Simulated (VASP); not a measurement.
# AlAu2 in VASP: further runs, part 2 of 2

VASP 6.6.1. The steps go on from the part before.

## Step 3: Single point, PBEsol (16.72 Å³/atom)

This run uses another cell than the first one, of 16.72 Å³/atom.

Input file INCAR:

```
SYSTEM = AlAu2
PREC = Accurate
ENCUT = 520
EDIFF = 1E-6
ISMEAR = -1
SIGMA = 0.05
LREAL = .False.
LASPH = .True.
NELM = 100
ALGO = Fast
ISIF = 2
LWAVE = .False.
LCHARG = .True.
GGA = PS
LELF = .True.
LVHAR = .True.
NBANDS = 20
```

Input file KPOINTS:

```
regular mesh
0
Gamma
  11 11 11
  0 0 0
```

Input file POSCAR:

```
AlAu2
1.0
   -1.6825844299      1.6825844299      4.4282090376
    1.6825844299     -1.6825844299      4.4282090376
    1.6825844299      1.6825844299     -4.4282090376
Au Al
2 1
Direct
    0.3437272000      0.3437272000      0.0000000000
    0.6562728000      0.6562728000      0.0000000000
    0.0000000000      0.0000000000      0.0000000000
```

Potentials or basis: VASP PAW PBE potentials, release 64 (Au, Al).

Run with:

```
$ cat potpaw_PBE.64/Au/POTCAR potpaw_PBE.64/Al/POTCAR > POTCAR
$ mpirun -np 1 vasp_std > vasp.out
```

OUTCAR:

```text
SYSTEM = AlAu2
   PREC = Accurate
   ENCUT = 520
   EDIFF = 1E-6
   ISMEAR = -1
   LREAL = .False.
   LASPH = .True.
   NELM = 100
   ISIF = 2
   GGA = PS

 ion  position               nearest neighbor table
   1  0.344  0.344  0.000-   3 2.75   3 2.75   3 2.75   3 2.75   2 2.77   2 2.90   2 2.90   2 2.90
                             2 2.90   3 3.04
   2  0.656  0.656  0.000-   3 2.75   3 2.75   3 2.75   3 2.75   1 2.77   1 2.90   1 2.90   1 2.90
                             1 2.90   3 3.04
   3  0.000  0.000  0.000-   2 2.75   2 2.75   2 2.75   1 2.75   2 2.75   1 2.75   1 2.75   1 2.75
                             1 3.04   2 3.04

[... 744 lines left out ...]
     20      19.8496      0.00000

 [... further k-points ...]
[... 5 lines left out ...]
  --------------------------------------------------------------------------------------
  -------------------------------------------------------------------------------------
  Total       -1.5751581     -1.5751581     -1.7132213      0.0000000     -0.0000000     -0.0000000
  in kB      -50.3260566    -50.3260566    -54.7371541      0.0000000     -0.0000000     -0.0000000
  external PRESSURE =     -51.7964224 kB  Pullay stress =       0.0000000 kB

 VOLUME and BASIS-vectors are now :
 -----------------------------------------------------------------------------
  energy-cutoff  :      520.00
  volume of cell :       50.15
      direct lattice vectors                 reciprocal lattice vectors
    -1.682584430  1.682584430  4.428209038     0.000000000  0.297161908  0.112912465
     1.682584430 -1.682584430  4.428209038     0.297161908  0.000000000  0.112912465
     1.682584430  1.682584430 -4.428209038     0.297161908  0.297161908  0.000000000

 POSITION                                       TOTAL-FORCE (eV/Angst)
 -----------------------------------------------------------------------------------
      0.00000      0.00000      3.04419         0.000000      0.000000     -0.025350
      0.00000      0.00000      5.81223        -0.000000     -0.000000      0.025350
      0.00000      0.00000      0.00000         0.000000      0.000000      0.000000
 -----------------------------------------------------------------------------------
    total drift:                                0.000000      0.000000      0.000000

  FREE ENERGIE OF THE ION-ELECTRON SYSTEM (eV)
  ---------------------------------------------------
  free  energy   TOTEN  =       -12.9850805707 eV

  energy  without entropy=      -12.9783650378  energy(sigma->0) =      -12.98172280
```

stdout:

```text
POSCAR found type information on POSCAR AuAl
 POSCAR found :  2 types and       3 ions
 scaLAPACK will be used
 -----------------------------------------------------------------------------
|                                                                             |
|                                                                             |
|     You enforced a specific xc type in the INCAR file but a different       |
|     I HOPE YOU KNOW WHAT YOU ARE DOING!                                     |
|                                                                             |
 -----------------------------------------------------------------------------

 LDA part: xc-table for (Slater+PW92), standard interpolation
 POSCAR, INCAR and KPOINTS ok, starting setup
 FFT: planning ... GRIDC
 FFT: planning ... GRID_SOFT
 FFT: planning ... GRID
 WAVECAR not read
 entering main loop
```

Wall time 96 s (1 thread of Intel Xeon 6975P-C (Granite Rapids), shared host); peak memory 0.32 GiB.

What came out:

* Free energy: -12.9851 eV
* Pressure: -5.2 GPa
* Largest force: 0.025 eV/Å
* Band gap on the k mesh: zero (an odd number of electrons rules out a gap without spin polarisation)

Forces in eV/Å, atoms in the order of the input:
```
Au   0.000  0.000 -0.025
Au   0.000  0.000  0.025
Al   0.000  0.000  0.000
```

Stress tensor (GPa, compression positive):
```
-5.03  0.00  0.00
 0.00 -5.03  0.00
 0.00  0.00 -5.47
```

Caveat: the cell stands under tension; the PAW data sets were made with another functional, which shifts forces and pressure a little; spin-orbit coupling is left out, which moves the levels of the heavy elements.

## Step 4: Single point, PBEsol (17.04 Å³/atom)

This run uses another cell than the first one, of 17.04 Å³/atom.

Input file INCAR:

```
  PREC = Accurate
  ENCUT = 520
  EDIFF = 1E-6
  ISMEAR = -1
  SIGMA = 0.05
  LREAL = False
  LASPH = True
  NELM = 60
  ALGO = Normal
  ISIF = 2
  LWAVE = False
  LCHARG = False
  GGA = PS
  NBANDS = 20
```

Input file KPOINTS:

```
Automatic mesh
0
Gamma
  11 11 11
```

Input file POSCAR:

```
AlAu2
1.0
   -1.6935106090      1.6935106090      4.4569644475
    1.6935106090     -1.6935106090      4.4569644475
    1.6935106090      1.6935106090     -4.4569644475
Au Al
2 1
Direct
    0.3437272000      0.3437272000      0.0000000000
    0.6562728000      0.6562728000      0.0000000000
    0.0000000000      0.0000000000      0.0000000000
```

Run with:

```
$ cat potpaw_PBE.64/Au/POTCAR potpaw_PBE.64/Al/POTCAR > POTCAR
$ mpirun -np 1 vasp_std > vasp.out
```

It took 73 s on 1 thread of Intel Xeon 6975P-C (Granite Rapids), shared host; peak memory 0.31 GiB.

The run converged. Its results:

| Quantity | Value |
| --- | --- |
| Free energy | -12.9464 eV |
| Pressure | -7.5 GPa |
| Largest force | 0.005 eV/Å |
| Band gap on the k mesh | zero (an odd number of electrons rules out a gap without spin polarisation) |

Forces in eV/Å, atoms in the order of the input:
```
Au   0.000  0.000  0.005
Au   0.000  0.000 -0.005
Al   0.000  0.000  0.000
```

Stress tensor (GPa, compression positive):
```
-7.25  0.00  0.00
 0.00 -7.25  0.00
 0.00  0.00 -8.12
```

Levels at points of the mesh, in eV from the Fermi level:
```tsv
k point	band 9	band 10	band 11	band 12	band 13	band 14	band 15	band 16
(0.00, 0.00, 0.00)	-4.59	-4.59	-3.39	-1.11	0.98	5.62	5.62	6.63
```

Caveat: the cell stands under tension; the PAW data sets were made with another functional, which shifts forces and pressure a little; spin-orbit coupling is left out, which moves the levels of the heavy elements.

## Step 5: Single point, PBEsol (atoms moved at random)

Input file INCAR:

```
SYSTEM = AlAu2
PREC = Accurate
ENCUT = 520
EDIFF = 1E-6
ISMEAR = -1
SIGMA = 0.05
LREAL = .False.
LASPH = .True.
NELM = 60
ALGO = Fast
ISIF = 2
LWAVE = .False.
LCHARG = .False.
GGA = PS
NBANDS = 20
```

Input file KPOINTS:

```
regular mesh
0
Gamma
  11 11 11
  0 0 0
```

Input file POSCAR:

```
AlAu2
1.0
   -1.6715144750      1.6715144750      4.3990752400
    1.6715144750     -1.6715144750      4.3990752400
    1.6715144750      1.6715144750     -4.3990752400
Au Al
2 1
Direct
    0.3393570000      0.3351060000     -0.0011560000
    0.6646230000      0.6462790000     -0.0043590000
   -0.0073550000     -0.0092370000     -0.0107130000
```

Run with:

```
$ cat potpaw_PBE.64/Au/POTCAR potpaw_PBE.64/Al/POTCAR > POTCAR
$ mpirun -np 1 vasp_std > vasp.out
```

Run time: 8.6 min. Hardware: 1 thread of Intel Xeon 6975P-C (Granite Rapids), shared host; peak memory 0.71 GiB.

Results (log left out):

```yaml
Free_energy: -12.9929 eV
Pressure: -2.5 GPa
Largest_force: 0.463 eV/Å
Band_gap_on_the_k_mesh: zero (an odd number of electrons rules out a gap without spin polarisation)
```

Forces on the atoms (eV/Å):
```
Au  -0.093  0.016  0.425
Au   0.099 -0.103 -0.441
Al  -0.007  0.086  0.016
```

Stress tensor (GPa, compression positive):
```
-1.76 -0.04 -0.36
-0.04 -1.76  0.23
-0.36  0.23 -4.12
```

Levels at points of the mesh, in eV from the Fermi level:
| k point | band 10 | band 11 | band 12 | band 13 | band 14 | band 15 | band 16 | band 17 |
| --- | --- | --- | --- | --- | --- | --- | --- | --- |
| (0.00, 0.00, 0.00) | -4.75 | -3.37 | -1.04 | 0.93 | 5.92 | 5.92 | 6.61 | 6.63 |

Caveat: the cell differs from its parent crystal (atoms moved at random); the PAW data sets were made with another functional, which shifts forces and pressure a little; spin-orbit coupling is left out, which moves the levels of the heavy elements.

## Step 6: Overview

| cell | gap on the mesh (eV) | pressure (GPa) | largest force (eV/Å) |
| --- | --- | --- | --- |
| a = 4.960 Å, angles 140.9, 140.9, 56.5°, 3 atoms, atomic positions A | none | 0.5 | 0.09 |
| a = 5.027 Å, angles 140.9, 140.9, 56.5°, 3 atoms, atomic positions A | none | -5.2 | 0.03 |
| a = 5.060 Å, angles 140.9, 140.9, 56.5°, 3 atoms, atomic positions A | none | -7.5 | - |
| a = 4.994 Å, angles 140.9, 140.9, 56.5°, 3 atoms, atomic positions B | none | -2.5 | 0.46 |

Alike in all rows: task single point; level PBEsol; potentials or basis VASP PAW PBE potentials, release 64 (Au, Al); no spin polarisation; k mesh 11 × 11 × 11; cutoff (eV) 520; smearing fermi-dirac 0.05 eV.

Caveats: the PAW data sets were made with another functional, which shifts forces and pressure a little; spin-orbit coupling is left out, which moves the levels of the heavy elements; the cell stands under tension (at least some runs).

Absolute energies hang on the potentials; compare differences alone.
